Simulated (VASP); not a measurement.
# SiC (P6_3mc) in VASP: a series of runs

SiC is run at these levels: HSE06; tasks: single point.

Everything below comes from runs of VASP 6.6.1. Logs are shortened: lines on timing, memory, paths and dates and some standing lists are left out, and cuts for length are marked.

## (1) The cell of the first run

The structure is hexagonal, space group P6_3mc (No. 186). The conventional cell has a = 3.075 Å, b = 3.075 Å, c = 5.048 Å, α = 90.00°, β = 90.00°, γ = 120.00°. Within 2.5 Å of Si (site symmetry 3m) lie 4 C at 1.88 to 1.90 Å. Within 2.5 Å of C (site symmetry 3m) lie 4 Si at 1.88 to 1.90 Å.

## (2) Single point, HSE06

Input file POSCAR:

```
SiC
1.0
    3.0753562392      0.0000000000      0.0000000000
   -1.5376781196      2.6633366288      0.0000000000
    0.0000000000      0.0000000000      5.0481080910
Si C
2 2
Direct
    0.3333333333      0.6666666667     -0.0004083989
    0.6666666667      0.3333333333      0.4995916011
    0.3333333333      0.6666666667      0.3754083989
    0.6666666667      0.3333333333      0.8754083989
```

Input file INCAR.step1:

```
PREC = Accurate
ENCUT = 520
EDIFF = 1E-5
ISMEAR = 0
SIGMA = 0.01
LREAL = F
LASPH = T
NELM = 60
ALGO = Normal
ISIF = 2
LWAVE = T
LCHARG = F
GGA = PE
NBANDS = 16
```

Input file INCAR.step2:

```
PREC = Accurate
ENCUT = 520
EDIFF = 1E-6
ISMEAR = 0
SIGMA = 0.01
LREAL = F
LASPH = T
NELM = 60
ALGO = Normal
ISIF = 2
LWAVE = F
LCHARG = F
GGA = PE
LHFCALC = T
HFSCREEN = 0.2079
PRECFOCK = Normal
ISTART = 1
NBANDS = 16
```

Input file KPOINTS:

```
regular mesh
0
Gamma
  6 6 4
```

Potentials or basis: VASP PAW PBE potentials, release 64 (Si, C).

Command:

```console
$ cat potpaw_PBE.64/Si/POTCAR potpaw_PBE.64/C/POTCAR > POTCAR
$ cp INCAR.step1 INCAR
$ mpirun -np 1 vasp_std > vasp.out
$ cp INCAR.step2 INCAR
$ mpirun -np 1 vasp_std > vasp.out
```

OUTCAR:

```text
PREC = Accurate
   ENCUT = 520
   EDIFF = 1E-6
   ISMEAR = 0
   LREAL = F
   LASPH = T
   NELM = 60
   ISIF = 2
   GGA = PE
   LHFCALC = T
   HFSCREEN = 0.2079
   PRECFOCK = Normal
   ISTART = 1

 ion  position               nearest neighbor table
   1  0.333  0.667  1.000-   4 1.88   4 1.88   4 1.88   3 1.90   2 3.09   2 3.09   2 3.09   2 3.09
                             2 3.09   2 3.09
   2  0.667  0.333  0.500-   3 1.88   3 1.88   3 1.88   4 1.90   1 3.09   1 3.09   1 3.09   1 3.09
                             1 3.09   1 3.09
   3  0.333  0.667  0.375-   2 1.88   2 1.88   2 1.88   1 1.90
   4  0.667  0.333  0.875-   1 1.88   1 1.88   1 1.88   2 1.90

  LATTYP: Found a hexagonal cell.
 ALAT       =     3.0753562392
 C/A-ratio  =     1.6414710031

  Lattice vectors:

 A1 = (   3.0753562392,   0.0000000000,   0.0000000000)
 A2 = (  -1.5376781196,   2.6633366288,   0.0000000000)
 A3 = (   0.0000000000,   0.0000000000,   5.0481080910)

Analysis of symmetry for initial positions (statically):
=====================================================================
 Subroutine PRICEL returns:
 Original cell was already a primitive cell.

 Routine SETGRP: Setting up the symmetry group for a
 hexagonal supercell.

 Subroutine GETGRP returns: Found 12 space group operations
 (whereof  6 operations were pure point group operations)
 out of a pool of 24 trial point group operations.

The static configuration has the point symmetry C_3v.
 The point group associated with its full space group is C_6v.

Analysis of symmetry for dynamics (positions and initial velocities):
=====================================================================
 Subroutine PRICEL returns:
 Original cell was already a primitive cell.

 Routine SETGRP: Setting up the symmetry group for a
 hexagonal supercell.

 Subroutine GETGRP returns: Found 12 space group operations
 (whereof  6 operations were pure point group operations)
 out of a pool of 24 trial point group operations.

The dynamic configuration has the point symmetry C_3v.
 The point group associated with its full space group is C_6v.

 Subroutine INISYM returns: Found 12 space group operations
 (whereof  6 operations are pure point group operations),
 and found     1 'primitive' translations

----------------------------------------------------------------------------------------

                                     Primitive cell

  volume of cell :      41.3476

  direct lattice vectors                    reciprocal lattice vectors
     3.075356239  0.000000000  0.000000000     0.325165582  0.187734436  0.000000000
    -1.537678120  2.663336629  0.000000000     0.000000000  0.375468872  0.000000000
     0.000000000  0.000000000  5.048108091     0.000000000  0.000000000  0.198094015

  length of vectors
     3.075356239  3.075356239  5.048108091     0.375468872  0.375468872  0.198094015

  position of ions in fractional coordinates (direct lattice)
     0.333333333  0.666666667  0.999591601
     0.666666667  0.333333333  0.499591601
     0.333333333  0.666666667  0.375408399
     0.666666667  0.333333333  0.875408399

  ion indices of the primitive-cell ions
   primitive index   ion index
                 1           1
                 2           2
                 3           3
                 4           4

----------------------------------------------------------------------------------------

 KPOINTS: regular mesh

Automatic generation of k-mesh.
 Grid dimensions read from file:
 generate k-points for:    6    6    4

 Generating k-lattice:

  Cartesian coordinates                     Fractional coordinates (reciprocal lattice)
     0.054194264  0.031289073  0.000000000     0.166666667  0.000000000  0.000000000
     0.000000000  0.062578145  0.000000000     0.000000000  0.166666667  0.000000000
     0.000000000  0.000000000  0.049523504     0.000000000  0.000000000  0.250000000

  Length of vectors
     0.062578145  0.062578145  0.049523504

  Shift w.r.t. Gamma in fractional coordinates (k-lattice)
     0.000000000  0.000000000  0.000000000

 Subroutine IBZKPT returns following result:
 ===========================================

 Found     21 irreducible k-points:

 Following reciprocal coordinates:
            Coordinates               Weight
  0.000000  0.000000  0.000000      1.000000
  0.166667 -0.000000  0.000000      6.000000
  0.333333  0.000000  0.000000      6.000000
  0.500000  0.000000  0.000000      3.000000
  0.166667  0.166667  0.000000      6.000000
  0.333333  0.166667  0.000000     12.000000
[... 13 lines left out ...]
  0.333333  0.166667  0.500000     12.000000
  0.333333  0.333333  0.500000      2.000000
   k-points           NKPTS =     21   k-points in BZ     NKDIM =    144   number of bands    NBANDS=     16
   number of dos      NEDOS =    301   number of ions     NIONS =      4
   total plane-waves  NPLWV =  23040
   dimension x,y,z NGX =    24 NGY =   24 NGZ =   40
   dimension x,y,z NGXF=    48 NGYF=   48 NGZF=   80
   ions per type =               2   2
   NGX,Y,Z   is equivalent  to a cutoff of  12.97, 12.97, 13.17 a.u.
   NGXF,Y,Z  is equivalent  to a cutoff of  25.95, 25.95, 26.35 a.u.
 SYSTEM =  unknown system
   PREC   = accura    normal or accurate (medium, high low for compatibility)
   ISTART =      1    job   : 0-new  1-cont  2-samecut
   ICHARG =      0    charge: 1-file 2-atom 10-const
   ISPIN  =      1    spin polarized calculation?
   LNONCOLLINEAR =      F non collinear calculations
   LSORBIT =      F    spin-orbit coupling
   LASPH  =      T    aspherical Exc in radial PAW
   ENCUT  =  520.0 eV  38.22 Ry    6.18 a.u.   5.72  5.72  9.39*2*pi/ulx,y,z
   NELM   =     60;   NELMIN=  2; NELMDL=  0     # of ELM steps
   EDIFF  = 0.1E-05   stopping-criterion for ELM
   LREAL  =      F    real-space projection
   EDIFFG = 0.1E-04   stopping-criterion for IOM
   NSW    =      0    number of steps for IOM
   IBRION =     -1    ionic relax: 0-MD 1-quasi-New 2-CG
   NFREE  =      0    steps in history (QN), initial steepest desc. (CG)
   ISIF   =      2    stress and relaxation
   ISYM   =      3    0-nonsym 1-usesym 2-fastsym
   POTIM  = 0.5000    time-step for ionic-motion
   TEBEG  =    0.0;   TEEND  =   0.0 temperature during run
   PSTRESS=    0.0 pullay stress
   NELECT =      16.0000    total number of electrons
   NUPDOWN=      -1.0000    fix difference up-down
   EMIN   =  10.00;   EMAX   =-10.00  energy-range for DOS
   EFERMI =   0.00;   METHOD = LEGACY
   ISMEAR =     0;   SIGMA  =   0.01  broadening in eV -4-tet -1-fermi 0-gaus
   EFERMI_NEDOS =   21; number of points for ismear=-14 and -15
   IALGO  =     38    algorithm
   IMIX   =      1    mixing-type and parameters
     AMIX     =   0.40;   BMIX     =  1.00
     AMIX_MAG =   1.60;   BMIX_MAG =  1.00
  volume/ion in A,a.u.               =      10.34        69.76
  Fermi-wavevector in a.u.,A,eV,Ry     =   1.192975  2.254396 19.363676  1.423190
  Thomas-Fermi vector in A             =   2.329001
   LORBIT       =      0    0 simple, 1 ext, 2 COOP (PROOUT), +10 PAW based schemes
   GGA     = PE    functional components
   LHFCALC =     T    Hartree Fock is set to
   PRECFOCK=normal    Normal, Fast or Accurate (Low or Medium for compatibility)
   ENCUT4O =  -1.0   cutoff for four orbital integrals eV
   NKREDX  =     1    reduce k-point grid by
   NKREDY  =     1    reduce k-point grid by
   NKREDZ  =     1    reduce k-point grid by
   AEXX    =    0.2500 exact exchange contribution
   HFSCREEN=    0.2079 screening length (either q_TF or 0.3 A-1)
   HFSCREENC=   0.2079 screening length for correlation (either q_TF or 0.3 A-1)
   ENCUTFOCK=  -1.0 apply spherical cutoff to Coloumb kernel
   IVDW    =     0    specifies the selected vdW correction
   LEPSILON=     F    determine dielectric tensor
   LRPA    =     F    only Hartree local field effects (RPA)
 non-spin polarized calculation
 Gauss-broadening in eV      SIGMA  =   0.01
  energy-cutoff  :      520.00
  volume of cell :       41.35
 maximum number of plane-waves:      1124
 NGX is ok and might be reduce to    24

 number of electron      16.0000000 magnetization

 Free energy of the ion-electron system (eV)
  ---------------------------------------------------
  ext. energy  EPLUGINS =         0.00000000
  ---------------------------------------------------
  free energy    TOTEN  =       -34.83016354 eV

  energy without entropy =      -34.83016354  energy(sigma->0) =      -34.83016354

 E-fermi :   7.7956     XC(G=0):  -9.3520

 val. band max:        7.6703199715   @ k =   0.0000   0.0000   0.0000
 cond. band min:      10.8329714135   @ k =   0.3333   0.3333   0.0000
 fundamental gap:      3.1626514420
 Fermi energy:         7.7955533613

 k-point     1 :       0.0000    0.0000    0.0000
  band No.  band energies     occupation
      1      -9.5067      2.00000
      2      -5.6589      2.00000
      3      -1.8679      2.00000
      4       6.2092      2.00000
      5       6.2092      2.00000
      6       7.5529      2.00000
[... 8 lines left out ...]
     15      18.0298      0.00000
     16      20.6741      0.00000

 k-point     2 :       0.1667   -0.0000    0.0000
  band No.  band energies     occupation
      1      -8.9860      2.00000
      2      -5.2223      2.00000
      3      -1.3854      2.00000
      4       3.8635      2.00000
      5       5.4625      2.00000
      6       5.9456      2.00000
[... 8 lines left out ...]
     15      18.5731      0.00000
     16      19.0187      0.00000

 k-point     3 :       0.3333    0.0000    0.0000
  band No.  band energies     occupation
      1      -7.4987      2.00000
      2      -4.1959      2.00000
      3      -0.4774      2.00000
      4       0.8765      2.00000
      5       2.8540      2.00000
      6       4.4220      2.00000
[... 8 lines left out ...]
     15      20.1193      0.00000
     16      21.4826      0.00000
[... 305 lines left out ...]
 k-point    20 :       0.3333    0.1667    0.5000
  band No.  band energies     occupation
      1      -5.1498      2.00000
      2      -5.1498      2.00000
      3      -0.5620      2.00000
      4      -0.5620      2.00000
      5       3.2095      2.00000
      6       3.2095      2.00000
[... 8 lines left out ...]
     15      21.0124      0.00000
     16      21.0124      0.00000

 k-point    21 :       0.3333    0.3333    0.5000
  band No.  band energies     occupation
      1      -4.3389      2.00000
      2      -4.3389      2.00000
      3      -0.8190      2.00000
      4      -0.8190      2.00000
      5       1.5280      2.00000
      6       1.5280      2.00000
[... 8 lines left out ...]
     15      20.7026      0.00000
     16      20.7026      0.00000

------------------------ aborting loop because EDIFF is reached ----------------------------------------

  FORCE on cell =-STRESS in cart. coord.  units (eV):
  Direction    XX          YY          ZZ          XY          YZ          ZX
  --------------------------------------------------------------------------------------
  -------------------------------------------------------------------------------------
  Total       -0.3627564     -0.3627564     -0.4792811      0.0000000      0.0000000      0.0000000
  in kB      -14.0564443    -14.0564443    -18.5716606      0.0000000      0.0000000      0.0000000
  external PRESSURE =     -15.5615164 kB  Pullay stress =       0.0000000 kB

 VOLUME and BASIS-vectors are now :
 -----------------------------------------------------------------------------
  energy-cutoff  :      520.00
  volume of cell :       41.35
      direct lattice vectors                 reciprocal lattice vectors
     3.075356239  0.000000000  0.000000000     0.325165582  0.187734436  0.000000000
    -1.537678120  2.663336629  0.000000000     0.000000000  0.375468872  0.000000000
     0.000000000  0.000000000  5.048108091     0.000000000  0.000000000  0.198094015

 POSITION                                       TOTAL-FORCE (eV/Angst)
 -----------------------------------------------------------------------------------
     -0.00000      1.77556      5.04605        -0.000000      0.000000     -0.017909
      1.53768      0.88778      2.52199         0.000000      0.000000     -0.017909
     -0.00000      1.77556      1.89510         0.000000      0.000000      0.017909
      1.53768      0.88778      4.41916        -0.000000      0.000000      0.017909
 -----------------------------------------------------------------------------------
    total drift:                                0.000000     -0.000000     -0.000084

  FREE ENERGIE OF THE ION-ELECTRON SYSTEM (eV)
  ---------------------------------------------------
  free  energy   TOTEN  =       -34.8301635388 eV

  energy  without entropy=      -34.8301635388  energy(sigma->0) =      -34.83016354
```

Run time: 12 min. Hardware: 1 thread of AMD EPYC 9R45 (Zen 5), shared host; peak memory 0.23 GiB.

Results:

* Free energy: -34.8302 eV
* Pressure: -1.6 GPa
* Largest force: 0.018 eV/Å
* Band gap on the k mesh: 3.16 eV (least direct gap 5.06 eV)

Forces in eV/Å, atoms in the order of the input:
```
Si   0.000  0.000 -0.018
Si   0.000  0.000 -0.018
C    0.000  0.000  0.018
C    0.000  0.000  0.018
```

Caveat: the PAW data sets were made with another functional, which shifts forces and pressure a little.

## (3) Single point, HSE06 (uniaxial z strain +1.0%)

Input file POSCAR:

```
SiC
1.0
    3.0753562392      0.0000000000      0.0000000000
   -1.5376781196      2.6633366288      0.0000000000
    0.0000000000      0.0000000000      5.0985891719
Si C
2 2
Direct
    0.3333333333      0.6666666667      0.0000204990
    0.6666666667      0.3333333333      0.5000204990
    0.3333333333      0.6666666667      0.3749795010
    0.6666666667      0.3333333333      0.8749795010
```

Input file INCAR.step1:

```
SYSTEM = SiC
ALGO = Normal
EDIFF = 1E-5
ENCUT = 520
GGA = PE
ISIF = 2
ISMEAR = 0
LASPH = .TRUE.
LCHARG = .FALSE.
LREAL = .FALSE.
LWAVE = .TRUE.
NBANDS = 16
NELM = 80
PREC = Accurate
SIGMA = 0.01
```

Input file INCAR.step2:

```
SYSTEM = SiC
ALGO = Normal
EDIFF = 1E-7
ENCUT = 520
GGA = PE
HFSCREEN = 0.2079
ISIF = 2
ISMEAR = 0
ISTART = 1
LASPH = .TRUE.
LCHARG = .FALSE.
LHFCALC = .TRUE.
LREAL = .FALSE.
LWAVE = .FALSE.
NBANDS = 16
NELM = 80
PREC = Accurate
PRECFOCK = Normal
SIGMA = 0.01
```

Input file KPOINTS:

```
k-points
0
G
  6 6 4
  0 0 0
```

Potentials or basis: VASP PAW PBE potentials, release 64 (Si, C).

Command:

```console
$ cat potpaw_PBE.64/Si/POTCAR potpaw_PBE.64/C/POTCAR > POTCAR
$ cp INCAR.step1 INCAR
$ mpirun -np 1 vasp_std > vasp.out
$ cp INCAR.step2 INCAR
$ mpirun -np 1 vasp_std > vasp.out
```

It took 13 min on 1 thread of AMD EPYC 9R45 (Zen 5), shared host; peak memory 0.24 GiB.

It converged, with:

```
Free energy            : -34.8181 eV
Pressure               : -3.7 GPa
Largest force          : 0.015 eV/Å
Band gap on the k mesh : 3.11 eV (least direct gap 5.13 eV)
```

Forces on the atoms (eV/Å):
```
Si   0.000  0.000 -0.015
Si   0.000  0.000 -0.015
C    0.000  0.000  0.015
C    0.000  0.000  0.015
```

Stress tensor (GPa, compression positive):
```
-1.87  0.00  0.00
 0.00 -1.87  0.00
 0.00  0.00 -7.46
```

Levels at points of the mesh, in eV from the valence-band top:
```csv
k point,band 6,band 7,band 8,band 9,band 10,band 11
"(0.00, 0.00, 0.00)",-0.20,0.00,0.00,6.03,7.17,7.89
"(0.50, 0.00, 0.00)",-3.60,-3.51,-1.35,3.78,5.15,8.02
"(0.00, 0.00, 0.50)",-0.76,-0.76,-0.76,7.13,7.13,8.61
"(0.50, 0.00, 0.50)",-2.66,-2.62,-2.62,4.19,4.19,6.27
```

Caveat: the cell differs from its parent crystal (uniaxial z strain +1.0%); the stress differs along the axes, from -7 to -2 GPa; the PAW data sets were made with another functional, which shifts forces and pressure a little. A k mesh can miss the band edges.
